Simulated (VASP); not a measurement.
Input of a VASP 6.6.1 run:

The input INCAR:

```
SYSTEM = SnTe
PREC = Accurate
ENCUT = 500
EDIFF = 1E-6
ISMEAR = -1
SIGMA = 0.02
LREAL = .FALSE.
LASPH = .TRUE.
NELM = 120
ALGO = Normal
ISIF = 2
LWAVE = .FALSE.
LCHARG = .FALSE.
GGA = PE
NBANDS = 17
GGA_COMPAT = .FALSE.
```

Contents of KPOINTS:

```
regular mesh
0
G
  8 8 8
  0 0 0
```

The input POSCAR:

```
SnTe
1.0
    0.1714566443      3.2332137759      3.2332137759
    3.2332137759      0.1714566443      3.2332137759
    3.2332137759      3.2332137759      0.1714566443
Sn Te
1 1
Direct
    0.0000000000      0.0000000000      0.0000000000
    0.5000000000      0.5000000000      0.5000000000
```

Potentials or basis: VASP PAW PBE potentials, release 64 (Sn_d, Te).

Command:

```sh
$ cat potpaw_PBE.64/Sn_d/POTCAR potpaw_PBE.64/Te/POTCAR > POTCAR
$ mpirun -np 1 vasp_std > vasp.out
```

Question: What does it give for the band gap on the k mesh?

Answer: Zero (bands 10 and 11 overlap by 0.49 eV).

Question: What does it give for the pressure?

Answer: 2.4 GPa.

Stress tensor (GPa, compression positive):
```
 2.44 -0.87 -0.87
-0.87  2.44 -0.87
-0.87 -0.87  2.44
```

Caveat: the cell differs from its parent crystal (epitaxial 111 strain -4.0%); semilocal functionals underestimate gaps, and a narrow one can read as zero; spin-orbit coupling is left out, which moves the levels of the heavy elements.

Cost: the PBE single point behind this (2 atoms in its input) took 56 s of wall time on one MPI rank of Intel Xeon 8481C. The host was shared with other jobs, which can slow a run.
